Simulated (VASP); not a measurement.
Li, 3 atoms in the cell. It takes space group R-3m (No. 166, trigonal). The conventional cell has a = 3.029 Å, b = 3.029 Å, c = 24.287 Å, α = 90.00°, β = 90.00°, γ = 120.00°. Li (site symmetry -3m) has 12 Li at 3.03 to 3.25 Å within 4.0 Å. Li (site symmetry 3m) has 12 Li at 3.03 to 3.25 Å within 4.0 Å.  This cell differs from its parent crystal: strained.

```yaml
Program: VASP 6.6.1
Task: single point
Functional: PBEsol
Potentials_or_basis: VASP PAW PBE potentials, release 64 (Li_sv)
Cutoff: 520 eV
k_mesh: 15 × 15 × 15
Occupations: gaussian, width 0.1 eV
Spin: no spin polarisation
Dipole_correction: no
Further_INCAR_settings: ALGO = Fast; EDIFF = 1e-07; NBANDS = 12
```

Potentials or basis: VASP PAW PBE potentials, release 64 (Li_sv).

Command:

```bash
$ cat potpaw_PBE.64/Li_sv/POTCAR > POTCAR
$ mpirun -np 1 vasp_std > vasp.out
```

Hardware: 1 thread of Intel(R) Xeon(R) Platinum 8375C CPU @ 2.90GHz (Ice Lake), on a shared host.

How long does it take, and how much memory?

It took 45 min on 1 thread of Intel(R) Xeon(R) Platinum 8375C CPU @ 2.90GHz (Ice Lake), with other jobs on the host, peak memory 0.61 GiB. Counts: scf iterations 18, k points 344.
